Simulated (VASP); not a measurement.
Runs of VASP 6.6.1 on ZnS. The structure is that of space group Fm-3m (No. 225), or close to it. The cells are those of the table. 

| cell | gap on the mesh (eV) | pressure (GPa) |
| --- | --- | --- |
| a = 3.451 Å, angles 60.0°, 2 atoms | none | 10.4 |
| a = 3.595 Å, angles 60.0°, 2 atoms | none | -3.3 |
| a = 3.500 Å, angles 60.0°, 2 atoms | none | (a) |
| a = 3.294 Å, angles 60.0°, 2 atoms | none | 37.3 |

Alike in all rows: task single point; level PBEsol; potentials or basis VASP PAW PBE potentials, release 64 (S, Zn); no spin polarisation; k mesh 12 × 12 × 12; cutoff (eV) 500; smearing gaussian 0.05 eV.

Question: Fill in the values left out.

Answer: (a) 4.8.

Caveats: semilocal functionals underestimate gaps, and a narrow one can read as zero; the PAW data sets were made with another functional, which shifts forces and pressure a little; the cell stands under pressure (at least some runs); the cell stands under tension (at least some runs).

A gap of «none» marks levels without a gap at the run's occupations.

Run times: 4 timed runs behind this (PBEsol single point; inputs of 2 atoms) needed 16 to 34 s of wall time each, on one MPI rank of Intel Xeon Platinum 8259CL (Skylake/Cascade Lake). Launch command: `mpirun -np 1 vasp_std > vasp.out`. The hosts were shared, so the times are rough.
